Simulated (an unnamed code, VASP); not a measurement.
I in VASP and in the unnamed code

```
I
1.0
     2.50162   -3.79481   -0.02043
     2.50162    3.79481   -0.02043
    -1.61659    0.00000    2.39903
I
1
Direct
  0.50000 0.50000 0.50000
```

Alike in both runs: task single point; functional PBEsol; k mesh 12 × 12 × 18; occupations gaussian, width 0.1 eV; no spin polarisation.

|  | VASP | unnamed code |
| --- | --- | --- |
| version | VASP 6.6.1 | unnamed code |
| potentials or method | VASP PAW PBE potentials, release 64 (I) | scalar-relativistic, plane waves, PAW |
| plane-wave cutoff (eV) | 520 | 420 |
| valence electrons in the cell | 7 | 17 |

VASP gave:

* gap on the k mesh at the Fermi level (eV): none
* pressure (GPa): -0.2
* traceless stress, the component that is largest in VASP (GPa): -1.23

What did the unnamed code give for the same quantities?

gap on the k mesh at the Fermi level (eV): none; pressure (GPa): -0.2; traceless stress, the component that is largest in VASP (GPa): -1.25.

VASP's potentials were made for PBE, not for PBEsol. A gap of «none» marks a metal or a gap that the smearing closes. The functional is the same, so the differences come from potentials, cutoffs and numerics. VASP's potentials hold 7 valence electrons a cell and the unnamed code's 17, so a difference there can come from the potentials and not from the codes.

Spin-orbit coupling is off throughout.
